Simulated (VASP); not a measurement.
Set up this calculation in VASP 6.6.1, as the native input.

- Task: single point
- Functional: PBE
- Dispersion: D3(BJ)
- Potentials or basis: VASP PAW PBE potentials, release 64 (Al, As)
- Cutoff: 400 eV
- k mesh: 9 × 9 × 1
- Occupations: gaussian, width 0.05 eV
- Spin: no spin polarisation
- Dipole correction: yes
- Further INCAR settings: ALGO = Normal; EDIFF = 1e-06; NBANDS = 16; NELMDL = -8

The structure of AlAs lies in POSCAR:

```
AlAs
1.0
    4.0381638309      0.0000000000      0.0000000000
   -2.0190819154      3.4971524622      0.0000000000
    0.0000000000      0.0000000000     18.4172773539
Al As
2 2
Direct
    0.3333333333      0.6666666667      0.2692384212
    0.4444444444      1.2222222222      0.4879807792
    0.6666666667      0.3333333333      0.2443357894
    0.7777777778      0.8888888889      0.4630781474
```

This cell differs from its parent crystal: layers slid over each other.

One way to write it, as run:

INCAR

```
SYSTEM = AlAs
ALGO = Normal
DIPOL = 0.5 0.5 0.366
EDIFF = 1E-6
ENCUT = 400
GGA = PE
GGA_COMPAT = .False.
IDIPOL = 3
ISIF = 2
ISMEAR = 0
IVDW = 12
LASPH = .True.
LCHARG = .False.
LDIPOL = .True.
LREAL = .False.
LWAVE = .False.
NBANDS = 16
NELM = 120
NELMDL = -8
PREC = Accurate
SIGMA = 0.05
```

KPOINTS

```
k-points
0
Gamma
  9 9 1
  0 0 0
```

Potentials or basis: VASP PAW PBE potentials, release 64 (Al, As).

Launch:

```console
$ cat potpaw_PBE.64/Al/POTCAR potpaw_PBE.64/As/POTCAR > POTCAR
$ mpirun -np 1 vasp_std > vasp.out
```

It gave:

* Largest force: 0.171 eV/Å
* Band gap on the k mesh: 1.14 eV (least direct gap 1.22 eV)
* Dispersion energy per atom: -0.184 eV

Caveat: the cell differs from its parent crystal (layers slid over each other).

Wall time 56 s on 1 thread of Intel(R) Xeon(R) 6975P-C (Granite Rapids) (shared host), peak memory 0.31 GiB.
